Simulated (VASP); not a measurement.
# ErAlF2 (P4/mmm) in VASP: further runs

The runs below take ErAlF2 through relaxation of cell and atoms, single point, with PBE.

Everything below comes from runs of VASP 6.6.1. Logs are shortened: lines on timing, memory, paths and dates and some standing lists are left out, and cuts for length are marked.

## 1. The cell of the first run

The structure is tetragonal, space group P4/mmm (No. 123). The conventional cell has a = 3.699 Å, b = 3.699 Å, c = 5.587 Å, α = 90.00°, β = 90.00°, γ = 90.00°. Within 2.8 Å of Er (site symmetry 4/mmm) lie 2 F at 2.13 Å. Al (site symmetry 4/mmm) has 8 F at 2.70 Å and 4 Al at 3.70 Å and 8 Er at 3.83 Å within 3.9 Å. Within 1.8 Å of F (site symmetry 4mm) lie 1 F at 1.32 Å.

The cell was generated, and may not be a known phase.

## 2. Relaxation of cell and atoms, PBE

Contents of INCAR:

```
PREC = Accurate
ENCUT = 600
EDIFF = 1E-7
ISMEAR = 0
SIGMA = 0.1
LREAL = False
LASPH = True
NELM = 200
ALGO = Normal
ISIF = 3
LWAVE = False
LCHARG = False
GGA = PE
IBRION = 2
NSW = 90
EDIFFG = -0.04
GGA_COMPAT = False
NELMIN = 4
LMAXMIX = 6
```

Contents of KPOINTS:

```
Automatic mesh
0
Gamma
  6 6 4
```

Contents of POSCAR:

```
ErAlF2
1.0
    3.6993878600      0.0000000000      0.0000000000
    0.0000000000      3.6993878600      0.0000000000
    0.0000000000      0.0000000000      5.5865363200
Er Al F
1 1 2
Direct
    0.0000000000      0.0000000000      0.0000000000
    0.5000000000      0.5000000000      0.5000000000
    0.0000000000      0.0000000000      0.3817508600
    0.0000000000      0.0000000000      0.6182491400
```

Potentials or basis: VASP PAW PBE potentials, release 64 (Er_3, Al, F), 4f in core.

On the command line:

```
cat potpaw_PBE.64/Er_3/POTCAR potpaw_PBE.64/Al/POTCAR potpaw_PBE.64/F/POTCAR > POTCAR
mpirun -np 1 vasp_std > vasp.out
```

OUTCAR:

```text
PREC = Accurate
   ENCUT = 600
   EDIFF = 1E-7
   ISMEAR = 0
   LREAL = False
   LASPH = True
   NELM = 200
   ISIF = 3
   GGA = PE
   IBRION = 2
   NSW = 90
   EDIFFG = -0.04
   NELMIN = 4

 ion  position               nearest neighbor table
   1  0.000  0.000  0.000-   3 2.13   4 2.13
   2  0.500  0.500  0.500-
   3  0.000  0.000  0.382-   4 1.32   1 2.13
   4  0.000  0.000  0.618-   3 1.32   1 2.13

  LATTYP: Found a simple tetragonal cell.
 ALAT       =     3.6993878600
 C/A-ratio  =     1.5101245210

  Lattice vectors:

 A1 = (   3.6993878600,   0.0000000000,   0.0000000000)
 A2 = (   0.0000000000,   3.6993878600,   0.0000000000)
 A3 = (   0.0000000000,   0.0000000000,   5.5865363200)

Analysis of symmetry for initial positions (statically):
=====================================================================
 Subroutine PRICEL returns:
 Original cell was already a primitive cell.

 Routine SETGRP: Setting up the symmetry group for a
 simple tetragonal supercell.

 Subroutine GETGRP returns: Found 16 space group operations
 (whereof 16 operations were pure point group operations)
 out of a pool of 16 trial point group operations.

The static configuration has the point symmetry D_4h.

Analysis of symmetry for dynamics (positions and initial velocities):
=====================================================================
 Subroutine PRICEL returns:
 Original cell was already a primitive cell.

 Routine SETGRP: Setting up the symmetry group for a
 simple tetragonal supercell.

 Subroutine GETGRP returns: Found 16 space group operations
 (whereof 16 operations were pure point group operations)
 out of a pool of 16 trial point group operations.

The dynamic configuration has the point symmetry D_4h.

 Subroutine INISYM returns: Found 16 space group operations
 (whereof 16 operations are pure point group operations),
 and found     1 'primitive' translations

----------------------------------------------------------------------------------------

                                     Primitive cell

  volume of cell :      76.4544

  direct lattice vectors                    reciprocal lattice vectors
     3.699387860  0.000000000  0.000000000     0.270314992  0.000000000  0.000000000
     0.000000000  3.699387860  0.000000000     0.000000000  0.270314992  0.000000000
     0.000000000  0.000000000  5.586536320     0.000000000  0.000000000  0.179001790

  length of vectors
     3.699387860  3.699387860  5.586536320     0.270314992  0.270314992  0.179001790

  position of ions in fractional coordinates (direct lattice)
     0.000000000  0.000000000  0.000000000
     0.500000000  0.500000000  0.500000000
     0.000000000  0.000000000  0.381750860
     0.000000000  0.000000000  0.618249140

  ion indices of the primitive-cell ions
   primitive index   ion index
                 1           1
                 2           2
                 3           3
                 4           4

----------------------------------------------------------------------------------------

 KPOINTS: Automatic mesh

Automatic generation of k-mesh.
 Grid dimensions read from file:
 generate k-points for:    6    6    4

 Generating k-lattice:

  Cartesian coordinates                     Fractional coordinates (reciprocal lattice)
     0.045052499  0.000000000  0.000000000     0.166666667  0.000000000  0.000000000
     0.000000000  0.045052499  0.000000000     0.000000000  0.166666667  0.000000000
     0.000000000  0.000000000  0.044750447     0.000000000  0.000000000  0.250000000

  Length of vectors
     0.045052499  0.045052499  0.044750447

  Shift w.r.t. Gamma in fractional coordinates (k-lattice)
     0.000000000  0.000000000  0.000000000

 Subroutine IBZKPT returns following result:
 ===========================================

 Found     30 irreducible k-points:

 Following reciprocal coordinates:
            Coordinates               Weight
  0.000000  0.000000  0.000000      1.000000
  0.166667  0.000000  0.000000      4.000000
  0.333333  0.000000  0.000000      4.000000
  0.500000  0.000000  0.000000      2.000000
  0.166667  0.166667  0.000000      4.000000
  0.333333  0.166667  0.000000      8.000000
[... 16 lines left out ...]
  0.333333  0.000000  0.500000      4.000000
  0.500000  0.000000  0.500000      2.000000
 [... further k-points ...]
   k-points           NKPTS =     30   k-points in BZ     NKDIM =     30   number of bands    NBANDS=     17
   number of dos      NEDOS =    301   number of ions     NIONS =      4
   total plane-waves  NPLWV =  43200
   dimension x,y,z NGX =    30 NGY =   30 NGZ =   48
   dimension x,y,z NGXF=    60 NGYF=   60 NGZF=   96
   ions per type =               1   1   2
   NGX,Y,Z   is equivalent  to a cutoff of  13.48, 13.48, 14.28 a.u.
   NGXF,Y,Z  is equivalent  to a cutoff of  26.96, 26.96, 28.57 a.u.
 SYSTEM =  unknown system
   PREC   = accura    normal or accurate (medium, high low for compatibility)
   ISTART =      0    job   : 0-new  1-cont  2-samecut
   ICHARG =      2    charge: 1-file 2-atom 10-const
   ISPIN  =      1    spin polarized calculation?
   LNONCOLLINEAR =      F non collinear calculations
   LSORBIT =      F    spin-orbit coupling
   LASPH  =      T    aspherical Exc in radial PAW
   ENCUT  =  600.0 eV  44.10 Ry    6.64 a.u.   7.39  7.39 11.16*2*pi/ulx,y,z
   NELM   =    200;   NELMIN=  4; NELMDL= -5     # of ELM steps
   EDIFF  = 0.1E-06   stopping-criterion for ELM
   LREAL  =      F    real-space projection
   EDIFFG = -.4E-01   stopping-criterion for IOM
   NSW    =     90    number of steps for IOM
   IBRION =      2    ionic relax: 0-MD 1-quasi-New 2-CG
   NFREE  =      1    steps in history (QN), initial steepest desc. (CG)
   ISIF   =      3    stress and relaxation
   ISYM   =      2    0-nonsym 1-usesym 2-fastsym
   POTIM  = 0.5000    time-step for ionic-motion
   TEBEG  =    0.0;   TEEND  =   0.0 temperature during run
   PSTRESS=    0.0 pullay stress
   NELECT =      26.0000    total number of electrons
   NUPDOWN=      -1.0000    fix difference up-down
   EMIN   =  10.00;   EMAX   =-10.00  energy-range for DOS
   EFERMI =   0.00;   METHOD = LEGACY
   ISMEAR =     0;   SIGMA  =   0.10  broadening in eV -4-tet -1-fermi 0-gaus
   EFERMI_NEDOS =   21; number of points for ismear=-14 and -15
   IALGO  =     38    algorithm
   IMIX   =      4    mixing-type and parameters
     AMIX     =   0.40;   BMIX     =  1.00
     AMIX_MAG =   1.60;   BMIX_MAG =  1.00
  volume/ion in A,a.u.               =      19.11       128.98
  Fermi-wavevector in a.u.,A,eV,Ry     =   1.142699  2.159388 17.765955  1.305761
  Thomas-Fermi vector in A             =   2.279396
   LORBIT       =      0    0 simple, 1 ext, 2 COOP (PROOUT), +10 PAW based schemes
   GGA     = PE    functional components
   LHFCALC =     F    Hartree Fock is set to
   AEXX    =    0.0000 exact exchange contribution
   IVDW    =     0    specifies the selected vdW correction
   LEPSILON=     F    determine dielectric tensor
   LRPA    =     F    only Hartree local field effects (RPA)
 conjugate gradient relaxation of ions
 non-spin polarized calculation
 Gauss-broadening in eV      SIGMA  =   0.10
  energy-cutoff  :      600.00
  volume of cell :       76.45
 maximum number of plane-waves:      2583
 NGX is ok and might be reduce to    30
   NGX = 15   NGY = 15   NGZ = 23

--------------------------------------- Ionic step        1  -------------------------------------------

 number of electron      25.9999987 magnetization

 Free energy of the ion-electron system (eV)
  ---------------------------------------------------
  ext. energy  EPLUGINS =         0.00000000
  ---------------------------------------------------
  free energy    TOTEN  =        -9.03294905 eV

  energy without entropy =       -9.00934372  energy(sigma->0) =       -9.02114638

------------------------ aborting loop because EDIFF is reached ----------------------------------------

  FORCE on cell =-STRESS in cart. coord.  units (eV):
  Direction    XX          YY          ZZ          XY          YZ          ZX
  --------------------------------------------------------------------------------------
  -------------------------------------------------------------------------------------
  Total        1.9659565      1.9659565     40.7208459      0.0000000      0.0000000      0.0000000
  in kB       41.1985679     41.1985679    853.3457166      0.0000000      0.0000000      0.0000000
  external PRESSURE =     311.9142841 kB  Pullay stress =       0.0000000 kB
[... 95 lines left out ...]
  FREE ENERGIE OF THE ION-ELECTRON SYSTEM (eV)
  ---------------------------------------------------
  free  energy   TOTEN  =        -6.3993529876 eV

  energy  without entropy=       -6.3911008011  energy(sigma->0) =       -6.39522689

 E-fermi :  -0.5026     XC(G=0):  -6.7787

 val. band max:       -0.5896435393   @ k =   0.5000   0.3333   0.0000
 cond. band min:      -0.4648303953   @ k =   0.5000   0.0000   0.0000
 fundamental gap:      0.1248131440
 Fermi energy:        -0.5026152435

 k-point     1 :       0.0000    0.0000    0.0000
  band No.  band energies     occupation
      1     -26.7679      2.00000
      2     -26.7126      2.00000
      3     -26.7126      2.00000
      4     -21.8554      2.00000
      5     -21.8247      2.00000
      6      -5.6776      2.00000
[... 9 lines left out ...]
     16       2.5920      0.00000
     17       3.6243      0.00000
[... 443 lines left out ...]
      1     -26.8438      2.00000
      2     -26.7563      2.00000
      3     -26.7021      2.00000
      4     -21.8325      2.00000
      5     -21.7893      2.00000
      6      -4.7168      2.00000
[... 9 lines left out ...]
     16       0.6867      0.00000
     17       1.6679      0.00000

 [... further k-points ...]

[... ionic steps 4 to 15 ...]

--------------------------------------- Ionic step       16  -------------------------------------------

 number of electron      26.0000023 magnetization

------------------------ aborting loop because EDIFF is reached ----------------------------------------

  FORCE on cell =-STRESS in cart. coord.  units (eV):
  Direction    XX          YY          ZZ          XY          YZ          ZX
  --------------------------------------------------------------------------------------
  -------------------------------------------------------------------------------------
  Total       -0.1242603     -0.1242603      0.0855291      0.0000000     -0.0000000      0.0000000
  in kB       -2.3291715     -2.3291715      1.6031820      0.0000000     -0.0000000      0.0000000
  external PRESSURE =      -1.0183870 kB  Pullay stress =       0.0000000 kB
[... 61 lines left out ...]
  energy  without entropy=      -18.6392868308  energy(sigma->0) =      -18.64173691

--------------------------------------- Ionic step       18  -------------------------------------------

 number of electron      26.0000014 magnetization

 Free energy of the ion-electron system (eV)
  ---------------------------------------------------
  ext. energy  EPLUGINS =         0.00000000
  ---------------------------------------------------
  free energy    TOTEN  =       -18.64584835 eV

  energy without entropy =      -18.64081221  energy(sigma->0) =      -18.64333028

 E-fermi :   2.8504     XC(G=0):  -8.8069

 val. band max:        2.8496247468   @ k =   0.0000   0.0000   0.2500
 cond. band min:       2.8540670396   @ k =   0.0000   0.0000   0.5000
 fundamental gap:      0.0044422928
 Fermi energy:         2.8504361187

 k-point     1 :       0.0000    0.0000    0.0000
  band No.  band energies     occupation
      1     -23.6587      2.00000
      2     -22.3187      2.00000
      3     -22.3187      2.00000
      4     -21.7012      2.00000
      5     -20.0780      2.00000
      6      -4.8770      2.00000
[... 9 lines left out ...]
     16       7.3143      0.00000
     17       7.3143      0.00000
[... 443 lines left out ...]
      1     -23.6531      2.00000
      2     -22.6218      2.00000
      3     -22.2929      2.00000
      4     -21.5203      2.00000
      5     -20.1737      2.00000
      6      -4.5099      2.00000
[... 9 lines left out ...]
     16       4.4618      0.00000
     17       5.5894      0.00000

 [... further k-points ...]
[... 5 lines left out ...]
  --------------------------------------------------------------------------------------
  -------------------------------------------------------------------------------------
  Total       -0.0521117     -0.0521117      0.0722723      0.0000000     -0.0000000      0.0000000
  in kB       -0.9814117     -0.9814117      1.3610930      0.0000000     -0.0000000      0.0000000
  external PRESSURE =      -0.2005768 kB  Pullay stress =       0.0000000 kB
[... 19 lines left out ...]
  FREE ENERGIE OF THE ION-ELECTRON SYSTEM (eV)
  ---------------------------------------------------
  free  energy   TOTEN  =       -18.6458483518 eV

  energy  without entropy=      -18.6408122066  energy(sigma->0) =      -18.64333028

 reached required accuracy - stopping structural energy minimisation
```

Run time: 7.1 min. Hardware: 1 thread of Intel Xeon 6975P-C (Granite Rapids), shared host; peak memory 0.23 GiB.

Results:

```yaml
Free_energy: -18.6458 eV
Relaxed_volume: 21.27 Å³/atom
Relaxed_cell: a = 3.511 Å, b = 3.511 Å, c = 6.900 Å, α = 90.00°, β = 90.00°, γ = 90.00°
Space_group_after_relaxing_to_0.1_Å: P4/mmm (No. 123)
Pressure_after_relaxing: 0.0 GPa
Largest_force_after_relaxing: 0.033 eV/Å
Band_gap_on_the_k_mesh: zero (bands 13 and 14 overlap by 0.02 eV)
```

Forces on the atoms (eV/Å):
```
Er   0.000  0.000  0.000
Al   0.000  0.000  0.000
F    0.000  0.000 -0.033
F    0.000  0.000  0.033
```

Final structure:
```
Er Al F
1.0
     3.51130    0.00000    0.00000
     0.00000    3.51130    0.00000
     0.00000    0.00000    6.90015
Er Al F
1 1 2
Direct
  0.00000 0.00000 0.00000
  0.50000 0.50000 0.50000
  0.00000 0.00000 0.30391
  0.00000 0.00000 0.69609
```

Levels at points of the mesh, in eV from the Fermi level:
| k point | band 11 | band 12 | band 13 | band 14 | band 15 | band 16 |
| --- | --- | --- | --- | --- | --- | --- |
| (0.00, 0.00, 0.00) | -5.04 | -4.67 | -2.56 | -0.02 | -0.01 | 4.46 |
| (0.50, 0.00, 0.00) | -5.00 | -2.03 | -0.99 | 0.73 | 1.28 | 1.37 |
| (0.50, 0.50, 0.00) | -4.96 | -2.44 | -0.43 | 1.76 | 1.76 | 2.16 |
| (0.00, 0.00, 0.50) | -5.51 | -3.86 | -3.42 | 0.00 | 1.52 | 3.91 |
| (0.50, 0.00, 0.50) | -5.43 | -2.10 | -0.82 | 0.58 | 0.78 | 1.61 |
| (0.50, 0.50, 0.50) | -5.95 | -2.19 | -1.11 | 1.62 | 1.62 | 2.60 |

Caveat: a cell axis changed by over 15 % at a fixed basis, so the end point is rough; spin-orbit coupling is left out, which moves the levels of the heavy elements; the 4f electrons are frozen in the core, so they carry no moment and show no levels; the run has no spin polarisation. Spin polarisation is off, so any magnetic state and its effect on volume and gap are missing.

(Part 1 of 2 ends here.)

The gap in the log of VASP goes by the Fermi energy; the results here count the filled bands.